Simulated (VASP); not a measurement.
# WS2 in VASP: single point with PBEsol+D4

Aim: the single point of WS2 with PBEsol+D4.

Everything below comes from runs of VASP 6.6.1. Logs are shortened: lines on timing, memory, paths and dates and some standing lists are left out, and cuts for length are marked.

## 1. The cell of the first run

The cell holds a slab with vacuum, 9 atoms: a = 5.423 Å, b = 5.423 Å, c = 32.493 Å, α = 90.00°, β = 90.00°, γ = 120.00°.

## 2. Single point, PBEsol+D4

The input, INCAR:

```
ALGO = Normal
DIPOL = 0.5 0.5 0.592
EDIFF = 1E-6
ENCUT = 400
GGA = PS
GGA_COMPAT = F
IDIPOL = 3
ISIF = 2
ISMEAR = 0
IVDW = 13
LASPH = T
LCHARG = F
LDIPOL = T
LREAL = F
LWAVE = F
NBANDS = 49
NELM = 120
NELMDL = -8
PREC = Accurate
SIGMA = 0.04
```

The input, KPOINTS:

```
k-points
0
Gamma
  9 9 1
```

The input, POSCAR:

```
WS2
1.0
    0.0000000285      5.4225969187      0.0000000000
   -4.6961067004     -2.7112984347      0.0000000000
    0.0000000000      0.0000000000     32.4930624796
S W
6 3
Direct
    0.8333333333      0.1666666667      0.5428918987
    0.5000000000      0.5000000000      0.5426970289
    0.1666666667      0.8333333333      0.5453040055
    0.8333333333      0.1666666667      0.6410609995
    0.5000000000      0.5000000000      0.6409306123
    0.1666666667      0.8333333333      0.6408709154
    0.1662587018      0.4986227219      0.5927670089
    0.8323640200      0.8337412982      0.5927670089
    0.5013772781      0.1676359800      0.5927670089
```

Potentials or basis: VASP PAW PBE potentials, release 64 (S, W_sv).

Run with:

```sh
$ cat potpaw_PBE.64/S/POTCAR potpaw_PBE.64/W_sv/POTCAR > POTCAR
$ mpirun -np 1 vasp_std > vasp.out
```

OUTCAR:

```text
EDIFF = 1E-6
   ENCUT = 400
   GGA = PS
   ISIF = 2
   ISMEAR = 0
   IVDW = 13
   LASPH = T
   LREAL = F
   NELM = 120
   NELMDL = -8
   PREC = Accurate

 ion  position               nearest neighbor table
   1  0.833  0.167  0.543-   9 2.42   7 2.42   8 2.42
   2  0.500  0.500  0.543-   9 2.43   8 2.43   7 2.43
   3  0.167  0.833  0.545-   7 2.38   9 2.38   8 2.38
   4  0.833  0.167  0.641-   9 2.39   7 2.39   8 2.39
   5  0.500  0.500  0.641-   9 2.39   8 2.39   7 2.39
   6  0.167  0.833  0.641-   7 2.39   9 2.39   8 2.39
   7  0.166  0.499  0.593-   3 2.38   5 2.39   4 2.39   6 2.39   1 2.42   2 2.43   9 3.12   8 3.12
                             8 3.13   9 3.13   8 3.14   9 3.14
   8  0.832  0.834  0.593-   3 2.38   5 2.39   4 2.39   6 2.39   1 2.42   2 2.43   9 3.12   7 3.12
                             7 3.13   9 3.13   9 3.14   7 3.14
   9  0.501  0.168  0.593-   3 2.38   5 2.39   4 2.39   6 2.39   1 2.42   2 2.43   7 3.12   8 3.12
                             7 3.13   8 3.13   8 3.14   7 3.14

  LATTYP: Found a hexagonal cell.
 ALAT       =     5.4225969187
 C/A-ratio  =     5.9921589170

  Lattice vectors:

 A1 = (   0.0000000285,   5.4225969187,   0.0000000000)
 A2 = (  -4.6961067004,  -2.7112984347,   0.0000000000)
 A3 = (   0.0000000000,   0.0000000000,  32.4930624796)

Analysis of symmetry for initial positions (statically):
=====================================================================
 Subroutine PRICEL returns:
 Original cell was already a primitive cell.

 Routine SETGRP: Setting up the symmetry group for a
 hexagonal supercell.

 Subroutine GETGRP returns: Found  3 space group operations
 (whereof  1 operations were pure point group operations)
 out of a pool of 24 trial point group operations.

The static configuration has the point symmetry C_1 .
 The point group associated with its full space group is C_3 .

Analysis of symmetry for dynamics (positions and initial velocities):
=====================================================================
 Subroutine PRICEL returns:
 Original cell was already a primitive cell.

 Routine SETGRP: Setting up the symmetry group for a
 hexagonal supercell.

 Subroutine GETGRP returns: Found  3 space group operations
 (whereof  1 operations were pure point group operations)
 out of a pool of 24 trial point group operations.

The dynamic configuration has the point symmetry C_1 .
 The point group associated with its full space group is C_3 .

 Subroutine INISYM returns: Found  3 space group operations
 (whereof  1 operations are pure point group operations),
 and found     1 'primitive' translations

----------------------------------------------------------------------------------------

                                     Primitive cell

  volume of cell :     827.4389

  direct lattice vectors                    reciprocal lattice vectors
     0.000000029  5.422596919  0.000000000    -0.106471175  0.184413486  0.000000000
    -4.696106700 -2.711298435  0.000000000    -0.212942351  0.000000001  0.000000000
     0.000000000  0.000000000 32.493062480     0.000000000  0.000000000  0.030775800

  length of vectors
     5.422596919  5.422596919 32.493062480     0.212942351  0.212942351  0.030775800

  position of ions in fractional coordinates (direct lattice)
     0.833333333  0.166666667  0.542891899
     0.500000000  0.500000000  0.542697029
     0.166666667  0.833333333  0.545304006
     0.833333333  0.166666667  0.641060999
     0.500000000  0.500000000  0.640930612
     0.166666667  0.833333333  0.640870915
     0.166258702  0.498622722  0.592767009
     0.832364020  0.833741298  0.592767009
     0.501377278  0.167635980  0.592767009

  ion indices of the primitive-cell ions
   primitive index   ion index
                 1           1
                 2           2
                 3           3
                 4           4
                 5           5
                 6           6
                 7           7
                 8           8
                 9           9

----------------------------------------------------------------------------------------

 KPOINTS: k-points

Automatic generation of k-mesh.
 Grid dimensions read from file:
 generate k-points for:    9    9    1

 Generating k-lattice:

  Cartesian coordinates                     Fractional coordinates (reciprocal lattice)
    -0.011830131  0.020490387  0.000000000     0.111111111 -0.000000000  0.000000000
    -0.023660261  0.000000000  0.000000000     0.000000000  0.111111111  0.000000000
     0.000000000  0.000000000  0.030775800     0.000000000  0.000000000  1.000000000

  Length of vectors
     0.023660261  0.023660261  0.030775800

  Shift w.r.t. Gamma in fractional coordinates (k-lattice)
     0.000000000  0.000000000  0.000000000

 Subroutine IBZKPT returns following result:
 ===========================================

 Found     15 irreducible k-points:

 Following reciprocal coordinates:
            Coordinates               Weight
  0.000000  0.000000  0.000000      1.000000
  0.111111  0.000000  0.000000      6.000000
  0.222222  0.000000  0.000000      6.000000
  0.333333  0.000000  0.000000      6.000000
  0.444444  0.000000  0.000000      6.000000
  0.111111  0.111111  0.000000      6.000000
  0.222222  0.111111  0.000000      6.000000
 -0.222222  0.333333  0.000000      6.000000
  0.333333  0.111111  0.000000      6.000000
 -0.333333  0.444444  0.000000      6.000000
  0.444444  0.111111  0.000000      6.000000
  0.222222  0.222222  0.000000      6.000000
  0.333333  0.222222  0.000000      6.000000
 -0.333333 -0.444444  0.000000      6.000000
  0.333333  0.333333  0.000000      2.000000
   k-points           NKPTS =     15   k-points in BZ     NKDIM =     15   number of bands    NBANDS=     49
   number of dos      NEDOS =    301   number of ions     NIONS =      9
   total plane-waves  NPLWV = 279936
   dimension x,y,z NGX =    36 NGY =   36 NGZ =  216
   dimension x,y,z NGXF=    72 NGYF=   72 NGZF=  432
   ions per type =               6   3
   NGX,Y,Z   is equivalent  to a cutoff of  11.04, 11.04, 11.05 a.u.
   NGXF,Y,Z  is equivalent  to a cutoff of  22.07, 22.07, 22.10 a.u.
 SYSTEM =  unknown system
   PREC   = accura    normal or accurate (medium, high low for compatibility)
   ISTART =      0    job   : 0-new  1-cont  2-samecut
   ICHARG =      2    charge: 1-file 2-atom 10-const
   ISPIN  =      1    spin polarized calculation?
   LNONCOLLINEAR =      F non collinear calculations
   LSORBIT =      F    spin-orbit coupling
   LASPH  =      T    aspherical Exc in radial PAW
   ENCUT  =  400.0 eV  29.40 Ry    5.42 a.u.   8.84  8.84 52.99*2*pi/ulx,y,z
   NELM   =    120;   NELMIN=  2; NELMDL= -8     # of ELM steps
   EDIFF  = 0.1E-05   stopping-criterion for ELM
   LREAL  =      F    real-space projection
   EDIFFG = 0.1E-04   stopping-criterion for IOM
   NSW    =      0    number of steps for IOM
   IBRION =     -1    ionic relax: 0-MD 1-quasi-New 2-CG
   NFREE  =      0    steps in history (QN), initial steepest desc. (CG)
   ISIF   =      2    stress and relaxation
   ISYM   =      2    0-nonsym 1-usesym 2-fastsym
   POTIM  = 0.5000    time-step for ionic-motion
   TEBEG  =    0.0;   TEEND  =   0.0 temperature during run
   PSTRESS=    0.0 pullay stress
   NELECT =      78.0000    total number of electrons
   NUPDOWN=      -1.0000    fix difference up-down
   EMIN   =  10.00;   EMAX   =-10.00  energy-range for DOS
   EFERMI =   0.00;   METHOD = LEGACY
   ISMEAR =     0;   SIGMA  =   0.04  broadening in eV -4-tet -1-fermi 0-gaus
   EFERMI_NEDOS =   21; number of points for ismear=-14 and -15
   IALGO  =     38    algorithm
   IMIX   =      4    mixing-type and parameters
     AMIX     =   0.40;   BMIX     =  1.00
     AMIX_MAG =   1.60;   BMIX_MAG =  1.00
  volume/ion in A,a.u.               =      91.94       620.43
  Fermi-wavevector in a.u.,A,eV,Ry     =   0.745065  1.407969  7.552899  0.555122
  Thomas-Fermi vector in A             =   1.840565
   LORBIT       =      0    0 simple, 1 ext, 2 COOP (PROOUT), +10 PAW based schemes
   GGA     = PS    functional components
   LHFCALC =     F    Hartree Fock is set to
   AEXX    =    0.0000 exact exchange contribution
   IVDW    =    13    specifies the selected vdW correction
   LEPSILON=     F    determine dielectric tensor
   LRPA    =     F    only Hartree local field effects (RPA)
 non-spin polarized calculation
 Gauss-broadening in eV      SIGMA  =   0.04
  energy-cutoff  :      400.00
  volume of cell :      827.44
 maximum number of plane-waves:     15070
   NGX = 17   NGY = 17   NGZ =105

 dipolmoment           0.000000      0.000000     -0.000616 electrons x Angstroem

 number of electron      78.0000015 magnetization

 dipolmoment           0.000000      0.000000      0.002085 electrons x Angstroem

 Free energy of the ion-electron system (eV)
  ---------------------------------------------------
  ext. energy  EPLUGINS =         0.00000000
  ---------------------------------------------------
  free energy    TOTEN  =       -75.69016676 eV

  energy without entropy =      -75.69016676  energy(sigma->0) =      -75.69016676

 E-fermi :  -3.0265     XC(G=0):  -2.4429

 val. band max:       -3.2783164936   @ k =   0.0000   0.0000   0.0000
 cond. band min:      -1.2920020465   @ k =   0.4444   0.0000   0.0000
 fundamental gap:      1.9863144472
 Fermi energy:        -3.0265131789

 k-point     1 :       0.0000    0.0000    0.0000
  band No.  band energies     occupation
      1     -77.1814      2.00000
      2     -77.1573      2.00000
      3     -77.1573      2.00000
      4     -41.5523      2.00000
      5     -41.5434      2.00000
      6     -41.5103      2.00000
[... 41 lines left out ...]
     48       0.7679      0.00000
     49       0.9640      0.00000
[... 726 lines left out ...]
     48       0.4569      0.00000
     49       1.2817      0.00000

------------------------ aborting loop because EDIFF is reached ----------------------------------------

 vacuum level on the upper side and lower side of the slab       (xc-potential included)        -0.080        -0.095

  DFT-D4 for vdW energy calculation

  Edisp (eV):   -1.57234

  FORCE on cell =-STRESS in cart. coord.  units (eV):
  Direction    XX          YY          ZZ          XY          YZ          ZX
  --------------------------------------------------------------------------------------
  -------------------------------------------------------------------------------------
  Total      -0.57003    -0.57003    -1.89586     0.00000     0.00000     0.00000
  in kB      -1.10376    -1.10376    -3.67098     0.00000     0.00000     0.00000
  external pressure =       -1.96 kB  Pullay stress =        0.00 kB

 VOLUME and BASIS-vectors are now :
 -----------------------------------------------------------------------------
  energy-cutoff  :      400.00
  volume of cell :      827.44
      direct lattice vectors                 reciprocal lattice vectors
     0.000000029  5.422596919  0.000000000    -0.106471175  0.184413486  0.000000000
    -4.696106700 -2.711298435  0.000000000    -0.212942351  0.000000001  0.000000000
     0.000000000  0.000000000 32.493062480     0.000000000  0.000000000  0.030775800

 POSITION                                       TOTAL-FORCE (eV/Angst)
 -----------------------------------------------------------------------------------
     -0.78268      4.06695     17.64022         0.000000      0.000000      0.741570
     -2.34805      1.35565     17.63389         0.000000      0.000000      0.854559
     -3.91342     -1.35565     17.71860         0.000000      0.000000     -0.297695
     -0.78268      4.06695     20.83004         0.000000     -0.000000      0.036764
     -2.34805      1.35565     20.82580         0.000000     -0.000000      0.053041
     -3.91342     -1.35565     20.82386         0.000000      0.000000      0.105813
     -2.34159     -0.45036     19.26082         0.121676      0.126048     -0.498017
     -3.91534      2.25305     19.26082         0.048323     -0.168398     -0.498017
     -0.78724      2.26426     19.26082        -0.169999      0.042350     -0.498017
 -----------------------------------------------------------------------------------
    total drift:                                0.000001     -0.000002      0.001290

  FREE ENERGIE OF THE ION-ELECTRON SYSTEM (eV)
  ---------------------------------------------------
  free  energy   TOTEN  =       -77.2625098532 eV

  energy  without entropy=      -77.2625098532  energy(sigma->0) =      -77.26250985

 vacuum level on the upper side and lower side of the slab         2.395         2.380
```

Wall time 14 min (1 thread of Intel Xeon Platinum 8259CL at 2.50GHz (Skylake/Cascade Lake), shared host); peak memory 0.74 GiB.

What came out:

```
Free energy                : -77.2625 eV
Largest force              : 0.855 eV/Å
Band gap on the k mesh     : 1.99 eV
Dispersion energy per atom : -0.175 eV
```

Forces on the atoms (eV/Å):
```
S    0.000  0.000  0.742
S    0.000  0.000  0.855
S    0.000  0.000 -0.298
S    0.000  0.000  0.037
S    0.000  0.000  0.053
S    0.000  0.000  0.106
W    0.122  0.126 -0.498
W    0.048 -0.168 -0.498
W   -0.170  0.042 -0.498
```

Caveat: the PAW data sets were made with another functional, which shifts forces and pressure a little; spin-orbit coupling is left out, which moves the levels of the heavy elements.
